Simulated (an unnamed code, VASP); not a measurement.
## TiO2 in VASP and in the unnamed code

```
Ti O
1.0
     0.00000    2.55533    2.55533
     2.55533    0.00000    2.55533
     2.55533    2.55533    0.00000
Ti O
1 2
Direct
  0.00000 0.00000 0.00000
  0.25000 0.25000 0.25000
  0.75000 0.75000 0.75000
```

Alike in both runs: task relaxation of cell and atoms; functional PBE; k mesh 11 × 11 × 11; occupations fermi-dirac, width 0.05 eV; no spin polarisation.

|  | VASP | unnamed code |
| --- | --- | --- |
| version | VASP 6.6.1 | unnamed code |
| potentials or method | VASP PAW PBE potentials, release 64 (Ti_sv, O) | PAW with the unnamed code's default frozen-core files, scalar-relativistic |
| plane-wave cutoff (eV) | 600 | 420 |
| valence electrons in the cell | 24 | 24 |

The unnamed code gave:

* relaxed volume (Å³/atom): 9.39
* relaxed cell length with the largest relative difference (Å): 3.415

Q: Estimate VASP's values.

A: Relaxed volume (Å³/atom): 9.41; relaxed cell length with the largest relative difference (Å): 3.417.

Noted on VASP's run: the volume moved by over 15 %.

Cost of the runs:

|  | VASP | unnamed code |
| --- | --- | --- |
| wall time | not given | 8.1 s |
| run on | 1 core | 1 thread |
| processor | Intel Xeon 8259CL | Arm Neoverse V2 |
| launch command | `mpirun -np 1 vasp_std > vasp.out` | `dft run input.yaml --threads 1 --pin off --max-ram 3072MiB --backend cpu --events-out ev --progress --plain --runs-dir out` |

Each run was timed once on a host shared with other jobs, which can slow it. The unnamed code's time covers its whole relaxation, of 7 steps. The unnamed code was a development build. These times show the scale of the cost.
